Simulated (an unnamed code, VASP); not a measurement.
# Zr2TiC3 in VASP and in the unnamed code

The input INCAR:

```
SYSTEM = Zr2TiC3
PREC = Accurate ; ENCUT = 520
EDIFF = 1E-6 ; ISMEAR = 0
SIGMA = 0.1 ; LREAL = .False.
LASPH = .True. ; NELM = 60
ALGO = Normal ; ISIF = 2
LWAVE = .False. ; LCHARG = .False.
GGA = PE ; NBANDS = 33
```

Contents of KPOINTS:

```
Automatic mesh
0
Gamma
  6 6 2
  0 0 0
```

Contents of POSCAR:

```
Zr2TiC3
1.0
    3.4424098100      0.0000000000      0.0000000000
   -1.7212049100      2.9812143500      0.0000000000
    0.0000000000      0.0000000000      8.4321475300
Zr Ti C
2 1 3
Direct
    0.6666666700      0.3333333300      0.1666666700
    0.3333333300      0.6666666700      0.8333333300
    0.0000000000      0.0000000000      0.5000000000
    0.6666666700      0.3333333300      0.6666666700
    0.0000000000      0.0000000000      0.0000000000
    0.3333333300      0.6666666700      0.3333333300
```

Input for the unnamed code:

```yaml
crystal:
  lattice:
    - [3.44240981, 0.0, 0.0]
    - [-1.72120491, 2.98121435, 0.0]
    - [0.0, 0.0, 8.43214753]
  atoms:
    - { symbol: Zr, position: [0.66666667, 0.33333333, 0.16666667] }
    - { symbol: Zr, position: [0.33333333, 0.66666667, 0.83333333] }
    - { symbol: Ti, position: [0.0, 0.0, 0.5] }
    - { symbol: C, position: [0.66666667, 0.33333333, 0.66666667] }
    - { symbol: C, position: [0.0, 0.0, 0.0] }
    - { symbol: C, position: [0.33333333, 0.66666667, 0.33333333] }
basis:
  ecutwfc: 420
kpoints:
  mp_grid: { grid: [6, 6, 2] }
hamiltonian:
  xc: pbe
scf:
  occupations: { method: gaussian, width: 0.1 }
  lower_state_search: "off"
output:
  forces: true
  stress: true
  eigenvalues: true
```

Alike in both runs: task single point; functional PBE; k mesh 6 × 6 × 2; occupations gaussian, width 0.1 eV; no spin polarisation.

|  | VASP | unnamed code |
| --- | --- | --- |
| version | VASP 6.6.1 | unnamed code |
| potentials or method | VASP PAW PBE potentials, release 64 (Zr_sv, Ti_sv, C) | scalar-relativistic, plane waves, PAW |
| plane-wave cutoff (eV) | 520 | 420 |
| valence electrons in the cell | 48 | 48 |

The unnamed code gave:

```
gap on the k mesh at the Fermi level (eV)                     : none
pressure (GPa)                                                : -26.8
traceless stress, the component that is largest in VASP (GPa) : -1.22
rms of the force components (eV/Å)                            : 0.314
```

Problem. Estimate VASP's values.

Solution. gap on the k mesh at the Fermi level (eV): none; pressure (GPa): -26.6; traceless stress, the component that is largest in VASP (GPa): -1.22; rms of the force components (eV/Å): 0.314.

Atom by atom the forces differ by 0.001 eV/Å (rms over components). A gap of «none» marks a metal or a gap that the smearing closes. With one functional, cell and mesh, what is left measures potentials, basis and numerics.

The k mesh is coarse, so the values compare programs but aren't converged.

Cost of the runs:

- unnamed code: 1.1 s of wall time on 1 thread of an Intel Xeon 6975P-C (Granite Rapids), started by `dft run input.yaml --threads 1 --pin off --max-ram 2560MiB --backend cpu --events-out ev --progress --plain --runs-dir out`.

Each run was timed once on a shared host, so it is rough. A time includes anything else that the run computed. The unnamed code was a development build.
